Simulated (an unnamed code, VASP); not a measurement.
# Ba3Ta in VASP and in the unnamed code

File INCAR:

```
ALGO = Normal
EDIFF = 1E-6
EDIFFG = -0.04
ENCUT = 600
GGA = PE
IBRION = 2
ISIF = 3
ISMEAR = 0
LASPH = True
LCHARG = False
LREAL = False
LWAVE = False
NELM = 80
NSW = 90
PREC = Accurate
SIGMA = 0.1
```

Contents of KPOINTS:

```
k-points
0
Gamma
  4 4 4
```

File POSCAR:

```
Ba3Ta
1.0
    5.0032116442      0.0000000000      0.0000000000
    0.0000000000      5.0032116442      0.0000000000
    0.0000000000      0.0000000000      4.9517856116
Ba Ta
3 1
Direct
    0.0000000000      0.5000000000      0.5000000000
    0.5000000000      0.0000000000      0.5000000000
    0.5000000000      0.5000000000      0.0000000000
    0.0000000000      0.0000000000      0.0000000000
```

Input for the unnamed code:

```yaml
crystal:
  lattice:
    - [5.0032116442, 0.0, 0.0]
    - [0.0, 5.0032116442, 0.0]
    - [0.0, 0.0, 4.9517856116]
  atoms:
    - { symbol: Ba, position: [0.0, 0.5, 0.5] }
    - { symbol: Ba, position: [0.5, 0.0, 0.5] }
    - { symbol: Ba, position: [0.5, 0.5, 0.0] }
    - { symbol: Ta, position: [0.0, 0.0, 0.0] }
basis:
  ecutwfc: 420
kpoints:
  mp_grid: { grid: [4, 4, 4] }
hamiltonian:
  xc: pbe
scf:
  occupations: { method: gaussian, width: 0.1 }
  lower_state_search: "off"
output:
  forces: true
  stress: true
  eigenvalues: true
relax:
  adjacent_minimum: "off"
  f_tol: 0.04
  max_steps: 70
  cell: { stress_tol: 0.4 }
```

Alike in both runs: task relaxation of cell and atoms; functional PBE; k mesh 4 × 4 × 4; occupations gaussian, width 0.1 eV; no spin polarisation.

|  | VASP | unnamed code |
| --- | --- | --- |
| version | VASP 6.6.1 | unnamed code |
| potentials or method | VASP PAW PBE potentials, release 64 (Ba_sv, Ta_pv) | scalar-relativistic, plane waves, PAW |
| plane-wave cutoff (eV) | 600 | 420 |
| valence electrons in the cell | 41 | 43 |

|  | VASP | unnamed code | unnamed code less VASP |
| --- | --- | --- | --- |
| gap on the k mesh at the Fermi level, each at its own relaxed structure (eV) | none | none | - |
| relaxed volume (Å³/atom) | 40.46 | 39.28 | -1.173 |
| relaxed length of the cell vector where the two differ most in proportion (Å) | 5.468 | 5.406 | -0.0621 |

A gap of «none» marks a metal or a gap that the smearing closes. VASP's potentials hold 41 valence electrons a cell and the unnamed code's 43, so a difference there can come from the potentials and not from the codes.

Neither program's run includes spin-orbit coupling. Noted on VASP's run: the volume moved by over 15 %.

How long it took:

- unnamed code: 13 s of wall time on 1 thread of an Intel Xeon 6975P-C (Granite Rapids), started by `dft run input.yaml --threads 1 --pin off --max-ram 2560MiB --backend cpu --events-out ev --progress --plain --runs-dir out`.

Each run was timed once on a host shared with other jobs, which can slow it. The unnamed code's time covers its whole relaxation, of 5 steps. The unnamed code was a development build.
